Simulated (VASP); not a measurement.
Crystal: Mo3H2.

```xyz
5
Lattice="4.2851 0.0000 0.0000 -2.1425 3.7110 0.0000 0.0000 0.0000 3.4755" Properties=species:S:1:pos:R:3 pbc="T T T"
H     0.0000    2.4740    0.6387
H     2.1425    1.2370    2.8368
Mo    0.0000    0.0000    0.0000
Mo    0.0000    2.4740    2.3804
Mo    2.1425    1.2370    1.0951
```

| Property | Result |
| --- | --- |
| Program | VASP 6.6.1 |
| Task | relaxation of cell and atoms |
| Functional | PBE |
| Potentials or basis | VASP PAW PBE potentials, release 64 (H, Mo_sv) |
| Cutoff | 600 eV |
| k mesh | 6 × 6 × 6 |
| Occupations | gaussian, width 0.1 eV |
| Spin | no spin polarisation |

At the start: pressure -0.0 GPa; volume 11.05 Å³/atom.

Q: How do energy, volume and symmetry change on relaxing?

A: Over 5 steps the energy falls by 3.3 meV/atom and the volume is 11.08 Å³/atom (+0.3 %); space group P-3m1 (No. 164, to 0.1 Å) before and after.

The path:
| step | energy change (eV) | largest force (eV/Å) | pressure (GPa) | volume (Å³) |
| --- | --- | --- | --- | --- |
| 1 | 0.0000 | 0.1206 | 0.00 | 55.27 |
| 2 | -0.0151 | 0.1101 | 0.39 | 55.26 |
| 3 | -0.0155 | 0.1268 | 0.47 | 55.26 |
| 4 | -0.0159 | 0.1081 | -0.50 | 55.52 |
| 5 | -0.0164 | 0.0342 | -0.09 | 55.41 |

Final structure:
```xyz
5
Lattice="4.3218 0.0000 0.0000 -2.1609 3.7428 0.0000 0.0000 0.0000 3.4256" Properties=species:S:1:pos:R:3 pbc="T T T"
H     0.0000    2.4952    0.6348
H     2.1609    1.2476    2.7908
Mo    0.0000    0.0000    0.0000
Mo    0.0000    2.4952    2.3514
Mo    2.1609    1.2476    1.0742
```

Cost: the PBE cell relaxation behind this (5 atoms in its input) took 1.8 min on one MPI rank of AMD EPYC 9R45 (Zen 5). Launch command: `mpirun -np 1 vasp_std > vasp.out`. The host was shared, so the time is rough.
